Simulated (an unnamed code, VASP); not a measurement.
## Two plane-wave programs on Ga2GeSe2

```
Ga Ge Se
1.0
     3.85000    0.00000    0.00000
    -1.92500    3.33420    0.00000
     0.00000    0.00000   19.50000
Ga Ge Se
4 2 4
Direct
  0.66667 0.33333 0.76800
  0.66667 0.33333 0.64200
  0.33333 0.66667 0.23200
  0.33333 0.66667 0.35800
  0.33333 0.66667 0.01800
  0.66667 0.33333 0.98200
  0.00000 0.00000 0.58200
  0.00000 0.00000 0.82800
  0.00000 0.00000 0.17200
  0.00000 0.00000 0.41800
```

Alike in both runs: task relaxation of cell and atoms; functional PBE; k mesh 4 × 4 × 1; occupations gaussian, width 0.15 eV; no spin polarisation.

```csv
,VASP,unnamed code
version,VASP 6.6.1,unnamed code
potentials or method,"VASP PAW PBE potentials, release 64 (Ga_d, Ge_d, Se)","scalar-relativistic, plane waves, PAW"
plane-wave cutoff (eV),600,420
valence electrons in the cell,104,144
```

The unnamed code gave:

```
gap on the k mesh at the Fermi level, each at its own relaxed structure (eV)  : 0.16
relaxed volume (Å³/atom)                                                      : 28.11
relaxed length of the cell vector where the two differ most in proportion (Å) : 21.184
```

Q: Which values does VASP return?

A: gap on the k mesh at the Fermi level, each at its own relaxed structure (eV): 0.18; relaxed volume (Å³/atom): 28.57; relaxed length of the cell vector where the two differ most in proportion (Å): 21.582.

VASP's potentials hold 104 valence electrons a cell and the unnamed code's 144, so a difference there can come from the potentials and not from the codes.

The k mesh is coarse, so the values compare programs but aren't converged.

How long it took:

- unnamed code: 144 s of wall time on 1 thread of an AMD EPYC (Zen 3), started by `dft run input.yaml --threads 1 --pin off --max-ram 2560MiB --backend cpu --events-out ev --progress --plain --runs-dir out`.

Each time is that of a single run on a host shared with other jobs, which can slow it. The unnamed code's time covers its whole relaxation, of 7 steps. The unnamed code was a development build.
